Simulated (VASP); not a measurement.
A run of VASP 6.6.1 is set up as follows.

Contents of INCAR:

```
ALGO = Normal
EDIFF = 1E-7
EDIFFG = -0.01
ENCUT = 520
GGA = PE
IBRION = 2
ISIF = 2
ISMEAR = 0
LASPH = T
LCHARG = F
LREAL = F
LWAVE = F
NELM = 80
NSW = 50
PREC = Accurate
SIGMA = 0.05
```

Contents of KPOINTS:

```
k-points
0
Gamma
  9 9 4
```

The input POSCAR:

```
PtS2
1.0
    3.5765911006      0.0000000000      0.0000000000
   -1.7882955503      3.0974187520      0.0000000000
    0.0000000000      0.0000000000      6.6591000000
Pt S
1 2
Direct
    0.0000000000      0.0000000000      0.0000000000
    0.3333333333      0.6666666667      0.1889525212
    0.6666666667      0.3333333333      0.8110474788
```

Potentials or basis: VASP PAW PBE potentials, release 64 (Pt, S).

Command:

```sh
$ cat potpaw_PBE.64/Pt/POTCAR potpaw_PBE.64/S/POTCAR > POTCAR
$ mpirun -np 1 vasp_std > vasp.out
```

Q: Estimate the energy gained by relaxing.

A: 4.6 meV/atom.

Q: Predict the band gap on the k mesh.

A: 1.62 eV.

Stress tensor (GPa, compression positive):
```
-0.27  0.00  0.00
 0.00 -0.27  0.00
 0.00  0.00 -0.11
```

Caveat: spin-orbit coupling is left out, which moves the levels of the heavy elements; this functional lacks dispersion, which binds layers or chains, so the pressure and a relaxed spacing across them are unreliable. A k mesh can miss the band edges.

Cost: the PBE relaxation behind this (3 atoms in its input) took 2 min on one MPI rank of Intel Xeon (Emerald Rapids). The host was shared with other jobs, which can slow a run.
